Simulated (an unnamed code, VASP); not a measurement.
# BaS: VASP beside the unnamed code

File POSCAR:

```
BaS
1.0
    0.0000000000      3.2889402211      3.2889402211
    3.2889402211      0.0000000000      3.2889402211
    3.2889402211      3.2889402211      0.0000000000
Ba S
1 1
Direct
    0.0000000000      0.0000000000      0.0000000000
    0.5000000000      0.5000000000      0.5000000000
```

File INCAR.step1:

```
PREC = Accurate
ENCUT = 440
ISMEAR = -1
SIGMA = 0.02
LREAL = F
LASPH = T
NELM = 120
NBANDS = 15
GGA = PE
ALGO = Normal
EDIFF = 1E-5
LWAVE = T
LCHARG = F
GGA_COMPAT = F
```

INCAR.step2

```
PREC = Accurate
ENCUT = 440
EDIFF = 1E-8
ISMEAR = -1
SIGMA = 0.02
LREAL = F
LASPH = T
NELM = 120
ALGO = Normal
ISIF = 2
LWAVE = F
LCHARG = F
METAGGA = R2SCAN
LMIXTAU = T
LEFG = T
NBANDS = 15
ISTART = 1
GGA_COMPAT = F
```

The input KPOINTS:

```
Automatic mesh
0
Gamma
  7 7 7
```

Input for the unnamed code:

```yaml
crystal:
  lattice:
    - [0.0, 3.2889402211, 3.2889402211]
    - [3.2889402211, 0.0, 3.2889402211]
    - [3.2889402211, 3.2889402211, 0.0]
  atoms:
    - { symbol: Ba, position: [0.0, 0.0, 0.0] }
    - { symbol: S, position: [0.5, 0.5, 0.5] }
kpoints:
  mp_grid: { grid: [7, 7, 7] }
scf:
  occupations: { method: fermi_dirac, width: 0.02 }
hamiltonian:
  xc: r2scan
  pseudopotentials: { kind: all_electron, datasets: crystal }
output:
  forces: true
  stress: true
  eigenvalues: true
  efg: { contact_densities: true }
```

Change from the starting cell: volume scaled by 1.06, crystal datasets.

Alike in both runs: task electric field gradients; functional r2SCAN; k mesh 7 × 7 × 7; occupations fermi-dirac, width 0.02 eV; no spin polarisation.

```csv
,VASP,unnamed code
version,VASP 6.6.1,unnamed code
potentials or method,"VASP PAW PBE potentials, release 64 (Ba_sv, S), cutoff 440 eV","all-electron PAW with datasets made for the crystal, scalar-relativistic"
```

VASP gave:

| Quantity | Value |
| --- | --- |
| gap on the k mesh at the Fermi level (eV) | 2.65 |
| pressure (GPa) | -2.3 |

Problem. What did the unnamed code give for the same quantities?

Solution. gap on the k mesh at the Fermi level (eV): 2.72; pressure (GPa): -2.7.

VASP's potentials were made for PBE, not for r2SCAN. The unnamed code ran all-electron here, and VASP with PAW potentials.

Spin-orbit coupling is off throughout.
